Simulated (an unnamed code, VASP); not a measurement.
## One calculation of WS2, two programs

The input INCAR:

```
SYSTEM = WS2
PREC = Accurate
ENCUT = 400
EDIFF = 1E-6
ISMEAR = 0
SIGMA = 0.04
LREAL = .FALSE.
LASPH = .TRUE.
NELM = 120
ALGO = Normal
ISIF = 2
LWAVE = .FALSE.
LCHARG = .TRUE.
LDIPOL = .TRUE.
IDIPOL = 3
DIPOL = 0.5 0.5 0.379
GGA = PS
IVDW = 12
LELF = .TRUE.
LVHAR = .TRUE.
LVACPOTAV = .TRUE.
NBANDS = 20
GGA_COMPAT = .FALSE.
NELMDL = -8
```

Contents of KPOINTS:

```
Automatic mesh
0
G
  12 12 1
  0 0 0
```

The input POSCAR:

```
WS2
1.0
    3.1524280129      0.0000000000      0.0000000000
   -1.5762140065      2.7300827428      0.0000000000
    0.0000000000      0.0000000000     24.5400000000
S W
2 1
Direct
    0.6666666667      0.3333333333      0.3157664659
    0.6666666667      0.3333333333      0.4429029555
    0.3333333333      0.6666666667      0.3793598282
```

Input for the unnamed code:

```yaml
crystal:
  lattice:
    - [3.1524280129, 0.0, 0.0]
    - [-1.5762140065, 2.7300827428, 0.0]
    - [0.0, 0.0, 24.54]
  atoms:
    - { symbol: S, position: [0.6666666667, 0.3333333333, 0.3157664659] }
    - { symbol: W, position: [0.3333333333, 0.6666666667, 0.3793598282] }
    - { symbol: S, position: [0.6666666667, 0.3333333333, 0.4429029555] }
basis:
  ecutwfc: 420
kpoints:
  mp_grid: { grid: [12, 12, 1] }
hamiltonian:
  xc: pbesol
  dispersion: d3bj
scf:
  occupations: { method: gaussian, width: 0.04 }
  n_extra_bands: 7
  max_iter: 160
output:
  forces: true
  eigenvalues: true
  write_density: true
  write_potential: true
  elf: true
  volumetric_format: npy
efield:
  axis: 3
  dipole_correction: true
```

Alike in both runs: task single point; functional PBEsol; dispersion D3(BJ); k mesh 12 × 12 × 1; occupations gaussian, width 0.04 eV; no spin polarisation.

```csv
,VASP,unnamed code
version,VASP 6.6.1,unnamed code
potentials or method,"VASP PAW PBE potentials, release 64 (S, W_sv), cutoff 400 eV","scalar-relativistic, plane waves, PAW"
valence electrons in the cell,26,26
```

|  | VASP | unnamed code | unnamed code less VASP |
| --- | --- | --- | --- |
| gap on the k mesh at the Fermi level (eV) | 1.90 | 1.89 | -0.005 |
| least direct gap on the mesh (eV) | 1.90 | 1.89 | -0.005 |
| rms of the force components (eV/Å) | 0.031 | 0.020 | -0.0101 |

VASP's potentials were made for PBE, not for PBEsol.

Spin-orbit coupling is off throughout.

Run times:

- unnamed code: 4 s of wall time on 2 threads of an Intel Xeon Platinum 8488C (Sapphire Rapids), started by `dft run input.yaml --threads 2 --pin off --max-ram 5120MiB --backend cpu --events-out ev --progress --plain --runs-dir out`.

Each run was timed once on a shared host, so it is rough. A time includes anything else that the run computed. The unnamed code was a development build. These times show the scale of the cost.
